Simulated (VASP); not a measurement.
# Tl2CrF6 (Fm-3m) in VASP: single point with LDA+U

Aim: the single point of Tl2CrF6 with LDA+U.

Program: VASP 6.6.1. These are calculated values, not measurements. Logs are shortened: lines on timing, memory, paths and dates and some standing lists are left out, and cuts for length are marked.

## Step 1: The cell of the first run

It takes space group Fm-3m (No. 225, cubic). Conventional cell: a = 8.439 Å, b = 8.439 Å, c = 8.439 Å, α = 90.00°, β = 90.00°, γ = 90.00°. Within 2.5 Å of Cr (site symmetry m-3m) lie 6 F at 1.90 Å. Tl (site symmetry -43m) has 12 F at 2.99 Å and 4 Cr at 3.65 Å within 3.9 Å. F (site symmetry 4mm) has 1 Cr at 1.90 Å within 2.5 Å.

## Step 2: Single point, LDA+U, collinear spin, ferromagnetic start

INCAR reads:

```
SYSTEM = Tl2CrF6
PREC = Accurate
ENCUT = 600
EDIFF = 1E-6
ISMEAR = -1
SIGMA = 0.15
LREAL = .False.
LASPH = .True.
NELM = 200
ALGO = Normal
ISIF = 2
LWAVE = .False.
LCHARG = .True.
ISPIN = 2
MAGMOM = 3.9 0 0 0 0 0 0 0 0
LORBIT = 11
LMAXMIX = 4
LDAU = .True.
LDAUTYPE = 2
LDAUL = 2 -1 -1
LDAUU = 2 0 0
LDAUJ = 0 0 0
LDAUPRINT = 1
GGA = CA
LELF = .True.
LVHAR = .True.
NBANDS = 54
GGA_COMPAT = .False.
```

KPOINTS reads:

```
Automatic mesh
0
Gamma
  5 5 5
  0 0 0
```

POSCAR reads:

```
Tl2CrF6
1.0
    0.0000000000      4.2196750000      4.2196750000
    4.2196750000      0.0000000000      4.2196750000
    4.2196750000      4.2196750000      0.0000000000
Cr Tl F
1 2 6
Direct
    0.0000000000      0.0000000000      0.0000000000
    0.2500000000      0.2500000000      0.2500000000
    0.7500000000      0.7500000000      0.7500000000
    0.7751490000      0.2248510000      0.2248510000
    0.2248510000      0.7751490000      0.7751490000
    0.2248510000      0.7751490000      0.2248510000
    0.7751490000      0.2248510000      0.7751490000
    0.2248510000      0.2248510000      0.7751490000
    0.7751490000      0.7751490000      0.2248510000
```

Potentials or basis: VASP PAW LDA potentials, release 64 (Cr_pv, Tl_d, F).

Command:

```bash
$ cat potpaw_LDA.64/Cr_pv/POTCAR potpaw_LDA.64/Tl_d/POTCAR potpaw_LDA.64/F/POTCAR > POTCAR
$ mpirun -np 1 vasp_std > vasp.out
```

OUTCAR:

```text
SYSTEM = Tl2CrF6
   PREC = Accurate
   ENCUT = 600
   EDIFF = 1E-6
   ISMEAR = -1
   LREAL = .False.
   LASPH = .True.
   NELM = 200
   ISIF = 2
   ISPIN = 2
   LORBIT = 11
   GGA = CA

 ion  position               nearest neighbor table
   1  0.000  0.000  0.000-   4 1.90   5 1.90   6 1.90   7 1.90   8 1.90   9 1.90   2 3.65   3 3.65
                             3 3.65   3 3.65   3 3.65   2 3.65   2 3.65   2 3.65
   2  0.250  0.250  0.250-   4 2.99   7 2.99   9 2.99   5 2.99   6 2.99   9 2.99   5 2.99   7 2.99
                             8 2.99   4 2.99   6 2.99   8 2.99   1 3.65   1 3.65   1 3.65   1 3.65
   3  0.750  0.750  0.750-   5 2.99   7 2.99   9 2.99   4 2.99   6 2.99   9 2.99   4 2.99   7 2.99
                             8 2.99   5 2.99   6 2.99   8 2.99   1 3.65   1 3.65   1 3.65   1 3.65
   4  0.775  0.225  0.225-   1 1.90   3 2.99   3 2.99   2 2.99   2 2.99
   5  0.225  0.775  0.775-   1 1.90   3 2.99   3 2.99   2 2.99   2 2.99
   6  0.225  0.775  0.225-   1 1.90   3 2.99   3 2.99   2 2.99   2 2.99
   7  0.775  0.225  0.775-   1 1.90   3 2.99   3 2.99   2 2.99   2 2.99
   8  0.225  0.225  0.775-   1 1.90   3 2.99   3 2.99   2 2.99   2 2.99
   9  0.775  0.775  0.225-   1 1.90   3 2.99   3 2.99   2 2.99   2 2.99

  LATTYP: Found a face centered cubic cell.
 ALAT       =     8.4393500000

  Lattice vectors:

 A1 = (   0.0000000000,   4.2196750000,   4.2196750000)
 A2 = (   4.2196750000,   0.0000000000,   4.2196750000)
 A3 = (   4.2196750000,   4.2196750000,   0.0000000000)

Analysis of symmetry for initial positions (statically):
=====================================================================
 Subroutine PRICEL returns:
 Original cell was already a primitive cell.

 Routine SETGRP: Setting up the symmetry group for a
 face centered cubic supercell.

 Subroutine GETGRP returns: Found 48 space group operations
 (whereof 48 operations were pure point group operations)
 out of a pool of 48 trial point group operations.

The static configuration has the point symmetry O_h .

Analysis of symmetry for dynamics (positions and initial velocities):
=====================================================================
 Subroutine PRICEL returns:
 Original cell was already a primitive cell.

 Routine SETGRP: Setting up the symmetry group for a
 face centered cubic supercell.

 Subroutine GETGRP returns: Found 48 space group operations
 (whereof 48 operations were pure point group operations)
 out of a pool of 48 trial point group operations.

The dynamic configuration has the point symmetry O_h .

Analysis of structural, dynamic, and magnetic symmetry:
=====================================================================
 Subroutine PRICEL returns:
 Original cell was already a primitive cell.

 Routine SETGRP: Setting up the symmetry group for a
 face centered cubic supercell.

 Subroutine GETGRP returns: Found 48 space group operations
 (whereof 48 operations were pure point group operations)
 out of a pool of 48 trial point group operations.

The overall configuration has the point symmetry O_h .

 Subroutine INISYM returns: Found 48 space group operations
 (whereof 48 operations are pure point group operations),
 and found     1 'primitive' translations

----------------------------------------------------------------------------------------

                                     Primitive cell

  volume of cell :     150.2682

  direct lattice vectors                    reciprocal lattice vectors
     0.000000000  4.219675000  4.219675000    -0.118492538  0.118492538  0.118492538
     4.219675000  0.000000000  4.219675000     0.118492538 -0.118492538  0.118492538
     4.219675000  4.219675000  0.000000000     0.118492538  0.118492538 -0.118492538

  length of vectors
     5.967521614  5.967521614  5.967521614     0.205235096  0.205235096  0.205235096

  position of ions in fractional coordinates (direct lattice)
     0.000000000  0.000000000  0.000000000
     0.250000000  0.250000000  0.250000000
     0.750000000  0.750000000  0.750000000
[... 112 lines left out ...]
  volume of cell :      150.27
 maximum number of plane-waves:      5031
   NGX = 23   NGY = 23   NGZ = 23

atom =   1  type =  1  l = 2

 onsite density matrix

spin component  1

  0.7769 -0.0000 -0.0000  0.0000 -0.0000
 -0.0000  0.7769 -0.0000 -0.0000 -0.0000
 -0.0000 -0.0000  0.3597  0.0000  0.0000
  0.0000 -0.0000  0.0000  0.7769 -0.0000
 -0.0000 -0.0000  0.0000 -0.0000  0.3597

spin component  2

  0.1011  0.0000 -0.0000 -0.0000  0.0000
  0.0000  0.1011  0.0000  0.0000  0.0000
 -0.0000  0.0000  0.2849 -0.0000 -0.0000
 -0.0000  0.0000 -0.0000  0.1011  0.0000
  0.0000  0.0000 -0.0000  0.0000  0.2849

 occupancies and eigenvectors

  o =  0.1011  v =  0.0000  0.0000  0.0000  0.0000  0.0000  1.0000  0.0000  0.0000  0.0000  0.0000      0.0000  0.0000  0.0000  0.0000  0.0000  0.0000  0.0000  0.0000  0.0000  0.0000
  o =  0.1011  v =  0.0000  0.0000  0.0000  0.0000  0.0000  0.0000  0.0310 -0.0000  0.9995  0.0000      0.0000  0.0000  0.0000  0.0000  0.0000  0.0000  0.0000  0.0000  0.0000  0.0000
  o =  0.1011  v =  0.0000  0.0000  0.0000  0.0000  0.0000  0.0000 -0.9995 -0.0000  0.0310 -0.0000      0.0000  0.0000  0.0000  0.0000  0.0000  0.0000  0.0000  0.0000  0.0000  0.0000
  o =  0.2849  v =  0.0000  0.0000  0.0000  0.0000  0.0000  0.0000  0.0000 -0.2210 -0.0000 -0.9753      0.0000  0.0000  0.0000  0.0000  0.0000  0.0000  0.0000  0.0000  0.0000  0.0000
  o =  0.2849  v =  0.0000  0.0000  0.0000  0.0000  0.0000  0.0000 -0.0000  0.9753  0.0000 -0.2210      0.0000  0.0000  0.0000  0.0000  0.0000  0.0000  0.0000  0.0000  0.0000  0.0000
  o =  0.3597  v =  0.0000  0.0000 -0.9513  0.0000  0.3083  0.0000  0.0000  0.0000  0.0000  0.0000      0.0000  0.0000  0.0000  0.0000  0.0000  0.0000  0.0000  0.0000  0.0000  0.0000
  o =  0.3597  v =  0.0000 -0.0000  0.3083 -0.0000  0.9513  0.0000  0.0000  0.0000  0.0000  0.0000      0.0000  0.0000  0.0000  0.0000  0.0000  0.0000  0.0000  0.0000  0.0000  0.0000
  o =  0.7769  v =  0.0000  0.5404 -0.0000 -0.8414 -0.0000  0.0000  0.0000  0.0000  0.0000  0.0000      0.0000  0.0000  0.0000  0.0000  0.0000  0.0000  0.0000  0.0000  0.0000  0.0000
  o =  0.7769  v =  0.0000  0.8414  0.0000  0.5404 -0.0000  0.0000  0.0000  0.0000  0.0000  0.0000      0.0000  0.0000  0.0000  0.0000  0.0000  0.0000  0.0000  0.0000  0.0000  0.0000
  o =  0.7769  v =  1.0000  0.0000  0.0000  0.0000  0.0000  0.0000  0.0000  0.0000  0.0000  0.0000      0.0000  0.0000  0.0000  0.0000  0.0000  0.0000  0.0000  0.0000  0.0000  0.0000

 number of electron      79.9999978 magnetization       2.0087351

 Free energy of the ion-electron system (eV)
  ---------------------------------------------------
  ext. energy  EPLUGINS =         0.00000000
  ---------------------------------------------------
  free energy    TOTEN  =       -47.92894118 eV

  energy without entropy =      -47.67541589  energy(sigma->0) =      -47.80217854

 E-fermi :   0.4579     XC(G=0):  -9.9305

 val. band max:        0.4288975026   @ k =  -0.4000   0.4000   0.2000
 cond. band min:       0.4585930302   @ k =   0.4000   0.2000   0.0000
 fundamental gap:      0.0296955277
 Fermi energy:         0.4578766330

 spin component 1

 k-point     1 :       0.0000    0.0000    0.0000
  band No.  band energies     occupation
      1     -43.7730      1.00000
      2     -43.7729      1.00000
      3     -43.7729      1.00000
      4     -21.1968      1.00000
      5     -20.6316      1.00000
      6     -20.6316      1.00000
[... 539 lines left out ...]
     51       8.1088      0.00000
     52      11.4616      0.00000
 Fermi energy:         0.4578766330

 spin component 2

 k-point     1 :       0.0000    0.0000    0.0000
  band No.  band energies     occupation
      1     -41.6063      1.00000
      2     -41.6063      1.00000
      3     -41.6063      1.00000
      4     -21.2193      1.00000
      5     -20.6569      1.00000
      6     -20.6569      1.00000
[... 539 lines left out ...]
     51       8.1092      0.00000
     52      11.4668      0.00000
 [bands above 52 left out]

------------------------ aborting loop because EDIFF is reached ----------------------------------------

  FORCE on cell =-STRESS in cart. coord.  units (eV):
  Direction    XX          YY          ZZ          XY          YZ          ZX
  --------------------------------------------------------------------------------------
  -------------------------------------------------------------------------------------
  Total       -7.5107355     -7.5107355     -7.5107355      0.0000000      0.0000000     -0.0000000
  in kB      -80.0803660    -80.0803660    -80.0803660      0.0000000      0.0000000     -0.0000000
  external PRESSURE =     -80.0803660 kB  Pullay stress =       0.0000000 kB

 VOLUME and BASIS-vectors are now :
 -----------------------------------------------------------------------------
  energy-cutoff  :      600.00
  volume of cell :      150.27
      direct lattice vectors                 reciprocal lattice vectors
     0.000000000  4.219675000  4.219675000    -0.118492538  0.118492538  0.118492538
     4.219675000  0.000000000  4.219675000     0.118492538 -0.118492538  0.118492538
     4.219675000  4.219675000  0.000000000     0.118492538  0.118492538 -0.118492538

 POSITION                                       TOTAL-FORCE (eV/Angst)
 -----------------------------------------------------------------------------------
      0.00000      0.00000      0.00000         0.000000      0.000000      0.000000
      2.10984      2.10984      2.10984         0.000000     -0.000000     -0.000000
      6.32951      6.32951      6.32951         0.000000      0.000000      0.000000
      1.89760      4.21967      4.21967        -1.248225      0.000000      0.000000
      6.54175      4.21967      4.21967         1.248225      0.000000      0.000000
      4.21967      1.89760      4.21967         0.000000     -1.248225      0.000000
      4.21967      6.54175      4.21967         0.000000      1.248225      0.000000
      4.21967      4.21967      1.89760         0.000000      0.000000     -1.248225
      4.21967      4.21967      6.54175         0.000000      0.000000      1.248225
 -----------------------------------------------------------------------------------
    total drift:                                0.000000      0.000000      0.000000

  FREE ENERGIE OF THE ION-ELECTRON SYSTEM (eV)
  ---------------------------------------------------
  free  energy   TOTEN  =       -47.9289411800 eV

  energy  without entropy=      -47.6754158917  energy(sigma->0) =      -47.80217854

 total charge

# of ion       s       p       d       tot
------------------------------------------
    1        0.323   6.398   3.890  10.611
    2        1.297   0.074   9.670  11.041
    3        1.297   0.074   9.670  11.041
    4        1.731   4.283   0.000   6.014
    5        1.731   4.283   0.000   6.014
    6        1.731   4.283   0.000   6.014
    7        1.731   4.283   0.000   6.014
    8        1.731   4.283   0.000   6.014
    9        1.731   4.283   0.000   6.014
--------------------------------------------------
tot         13.301  32.245  23.230  68.776

 magnetization (x)

# of ion       s       p       d       tot
------------------------------------------
    1        0.017   0.017   2.175   2.209
    2       -0.035   0.001  -0.000  -0.034
    3       -0.035   0.001  -0.000  -0.034
    4       -0.000  -0.029   0.000  -0.029
    5       -0.000  -0.029   0.000  -0.029
    6       -0.000  -0.029   0.000  -0.029
    7       -0.000  -0.029   0.000  -0.029
    8       -0.000  -0.029   0.000  -0.029
    9       -0.000  -0.029   0.000  -0.029
--------------------------------------------------
tot         -0.053  -0.154   2.174   1.966
```

Wall time 4.2 min (1 thread of Intel Xeon (Emerald Rapids), shared host); peak memory 0.38 GiB.

What came out:

```
Free energy                                           : -47.9289 eV
Pressure                                              : -8.0 GPa
Largest force                                         : 1.248 eV/Å
Band gap on the k mesh                                : zero (filled and empty bands overlap)
Net moment                                            : 2.01 μB per cell
Site moments                                          : Cr +2.21; Tl -0.03; F -0.03 μB
Valence electrons inside the program's atomic spheres : Cr 10.61; Tl 11.04; F 6.01
```

Forces in eV/Å, atoms in the order of the input:
```
Cr   0.000  0.000  0.000
Tl   0.000  0.000  0.000
Tl   0.000  0.000  0.000
F   -1.248  0.000  0.000
F    1.248  0.000  0.000
F    0.000 -1.248  0.000
F    0.000  1.248  0.000
F    0.000  0.000 -1.248
F    0.000  0.000  1.248
```

Eigenvalues of the final occupation matrices:
```
    site  spin  trace               eigenvalues
site 1 d     1   3.05  0.36 0.36 0.78 0.78 0.78
site 1 d     2   0.87  0.10 0.10 0.10 0.28 0.28
```

Caveat: the cell stands under tension; spin-orbit coupling is left out, which moves the levels of the heavy elements; a cell with one magnetic atom can't hold antiferromagnetic order, which such compounds often take; forces of over 1 eV/Å act on the atoms, so gaps and moduli don't describe the material at rest. The state reached can hang on the start; a lower one may exist.

The gap in the log of VASP goes by the Fermi energy; the results here count the filled bands.